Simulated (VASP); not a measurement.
A run of VASP 6.6.1 is set up as follows.

File POSCAR:

```
BiS
1.0
    2.1092708700      1.2177881000      3.5004874800
   -2.1092708700      1.2177881000      3.5004874800
    0.0000000000     -2.4355762100      3.5004874800
Bi S
1 1
Direct
    0.0000000000      0.0000000000      0.0000000000
    0.5000000000      0.5000000000      0.5000000000
```

INCAR.step1

```
SYSTEM = BiS
PREC = Accurate ; ENCUT = 520
EDIFF = 1E-5 ; ISMEAR = -1
SIGMA = 0.05 ; LREAL = .False.
LASPH = .True. ; NELM = 150
ALGO = Normal ; ISIF = 2
LWAVE = .True. ; LCHARG = .False.
LNONCOLLINEAR = .True. ; MAGMOM = 0 0 0 0 0 0
LORBIT = 11 ; LSORBIT = .True.
GGA_COMPAT = .False. ; LORBMOM = .True.
GGA = PE ; NBANDS = 33
KPAR = 2
```

The input INCAR.step2:

```
SYSTEM = BiS
PREC = Accurate ; ENCUT = 520
EDIFF = 1E-7 ; ISMEAR = -1
SIGMA = 0.05 ; LREAL = .False.
LASPH = .True. ; NELM = 150
ALGO = Normal ; ISIF = 2
LWAVE = .False. ; LCHARG = .False.
LNONCOLLINEAR = .True. ; MAGMOM = 0 0 0 0 0 0
LORBIT = 11 ; LSORBIT = .True.
GGA_COMPAT = .False. ; LORBMOM = .True.
GGA = PE ; LHFCALC = .True.
HFSCREEN = 0.2079 ; PRECFOCK = Normal
ISTART = 1 ; NBANDS = 33
KPAR = 2
```

KPOINTS

```
Automatic mesh
0
Gamma
  4 4 4
  0 0 0
```

Potentials or basis: VASP PAW PBE potentials, release 64 (Bi_d, S).

Run with:

```console
$ cat potpaw_PBE.64/Bi_d/POTCAR potpaw_PBE.64/S/POTCAR > POTCAR
$ cp INCAR.step1 INCAR
$ mpirun -np 2 vasp_ncl > vasp.out
$ cp INCAR.step2 INCAR
$ mpirun -np 2 vasp_ncl > vasp.out
```

Question: Predict the net moment.

Answer: 0.00 μB per cell.

Question: Predict the pressure.

Answer: -1.9 GPa.

Moments on the atoms (μB; x, y, z):
```
Bi  0.00 0.00 0.00
S   0.00 0.00 0.00
```

Caveat: the k points lie up to 0.46 Å⁻¹ apart; the PAW data sets were made with another functional, which shifts forces and pressure a little.

Timing: the HSE06 single point with spin-orbit coupling behind this (2 atoms in its input) needed 67 min of wall time on 2 MPI ranks of Intel Xeon Platinum 8488C (Sapphire Rapids). The host was shared with other jobs, which can slow a run.
